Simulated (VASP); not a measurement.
Write the native input for VASP 6.6.1 that does the following.

- Task: single point
- Functional: PBEsol
- Potentials or basis: VASP PAW PBE potentials, release 64 (Ag, Cd)
- Cutoff: 520 eV
- k mesh: 14 × 10 × 1
- Occupations: fermi-dirac, width 0.05 eV
- Spin: no spin polarisation
- Dipole correction: yes
- Further INCAR settings: ALGO = Normal; EDIFF = 1e-06; NBANDS = 24

The structure of CdAg2 lies in POSCAR:

```
CdAg2
1.0
    2.8669514164      0.0000000000      0.0000000000
    0.0000000000      4.0544815757      0.0000000000
    0.0000000000      0.0000000000     18.8670000000
Ag Cd
2 1
Direct
    0.0000000000      0.0000000000      0.4269868055
    0.0000000000      0.0000000000      0.5730132036
    0.5000000000      0.5000000000      0.4999999909
```

One way to write it, as run:

INCAR

```
SYSTEM = CdAg2
PREC = Accurate
ENCUT = 520
EDIFF = 1E-6
ISMEAR = -1
SIGMA = 0.05
LREAL = .FALSE.
LASPH = .TRUE.
NELM = 60
ALGO = Normal
ISIF = 2
LWAVE = .FALSE.
LCHARG = .TRUE.
LDIPOL = .TRUE.
IDIPOL = 3
DIPOL = 0.5 0.5 0.500
GGA = PS
LELF = .TRUE.
LVHAR = .TRUE.
LVACPOTAV = .TRUE.
NBANDS = 24
```

KPOINTS

```
regular mesh
0
G
  14 10 1
  0 0 0
```

Potentials or basis: VASP PAW PBE potentials, release 64 (Ag, Cd).

Launch:

```console
$ cat potpaw_PBE.64/Ag/POTCAR potpaw_PBE.64/Cd/POTCAR > POTCAR
$ mpirun -np 1 vasp_std > vasp.out
```

It gave:

| Quantity | Value |
| --- | --- |
| Largest force | 0.351 eV/Å |
| Band gap on the k mesh | zero (bands 17 and 18 overlap by 2.26 eV) |

Caveat: the PAW data sets were made with another functional, which shifts forces and pressure a little.

Run time: 5.6 min on 1 thread of Intel Xeon 8481C (shared host), peak memory 0.46 GiB.
